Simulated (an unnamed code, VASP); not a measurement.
**Two plane-wave programs on Zr5N**

```
Zr N
1.0
     0.00000    4.02902    4.02902
     4.02902    0.00000    4.02902
     4.02902    4.02902    0.00000
Zr N
5 1
Cartesian
  3.0415 5.0165 3.0415
  2.0145 2.0145 2.0145
  5.0165 3.0415 3.0415
  5.0165 5.0165 5.0165
  3.0415 3.0415 5.0165
  0.0000 0.0000 0.0000
```

Change from the starting cell: species swapped into the Be5Au type (F-43m, No. 216).

Alike in both runs: functional PBE; k mesh 4 × 4 × 4; occupations gaussian, width 0.1 eV; no spin polarisation.

The unnamed code relaxed the structure, and its values are those at the end. VASP's run is a single point on that final structure, the one shown.

|  | VASP | unnamed code |
| --- | --- | --- |
| version | VASP 6.6.1 | unnamed code |
| potentials or method | VASP PAW PBE potentials, release 64 (Zr_sv, N) | scalar-relativistic, plane waves, PAW |
| plane-wave cutoff (eV) | 520 | 420 |
| valence electrons in the cell | 65 | 65 |

The unnamed code gave:

- gap on the k mesh at the Fermi level (eV): none
- pressure (GPa): 0.1
- rms of the force components (eV/Å): 0.002

Problem. Estimate VASP's values.

Solution. gap on the k mesh at the Fermi level (eV): none; pressure (GPa): 0.1; rms of the force components (eV/Å): 0.005.

A gap of «none» marks a metal or a gap that the smearing closes.

How long it took:

- unnamed code: 22 s of wall time on 1 thread of an Intel Xeon Platinum 8375C (Ice Lake), started by `dft run input.yaml --threads 1 --pin off --max-ram 2560MiB --backend cpu --events-out ev --progress --plain --runs-dir out`.

Each time is that of a single run on a host shared with other jobs, which can slow it. The unnamed code's time covers its whole relaxation, of 8 steps. The unnamed code was a development build. These times show the scale of the cost.
